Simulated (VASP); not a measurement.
The system is Si.

```
CELL_PARAMETERS angstrom
3.83213 0.00000 0.00000
-1.91606 3.31872 0.00000
0.00000 0.00000 6.34122
ATOMIC_POSITIONS crystal
Si 0.33333 0.66667 0.00056
Si 0.66667 0.33333 0.50056
Si 0.33333 0.66667 0.37444
Si 0.66667 0.33333 0.87444
```

This isn't the form of Si at room conditions, which is diamond.

Base run:

| Quantity | Value |
| --- | --- |
| Program | VASP 6.6.1 |
| Functional | r2SCAN |
| Potentials or basis | VASP PAW PBE potentials, release 64 (Si) |
| Cutoff | 520 eV |
| k mesh | 6 × 6 × 4 |
| Occupations | gaussian, width 0.01 eV |
| Spin | no spin polarisation |

Its results: band gap on the k mesh 0.62 eV (least direct gap 1.38 eV); pressure -0.2 GPa; largest force 0.009 eV/Å.

Problem. The run is repeated on the same cell with these changes: functional from r2SCAN to HSE06; k mesh from 6 × 6 × 4 to 6 × 6 × 2. What comes out?

Solution. Band gap on the k mesh 0.99 eV (least direct gap 1.70 eV); pressure -0.5 GPa; largest force 0.048 eV/Å.

Several settings changed at once.

Caveats: some runs use coarse meshes; the PAW data sets were made with another functional, which shifts forces and pressure a little.

A k mesh can miss the band edges.

Wall times with 4 atoms in the input: r2SCAN single point, 2.2 min; HSE06 single point, 19 min. They ran on one MPI rank of Intel Xeon Platinum 8259CL (Skylake/Cascade Lake). Launch command: `mpirun -np 1 vasp_std > vasp.out`. This isn't a like-for-like benchmark. The hosts were shared with other jobs.
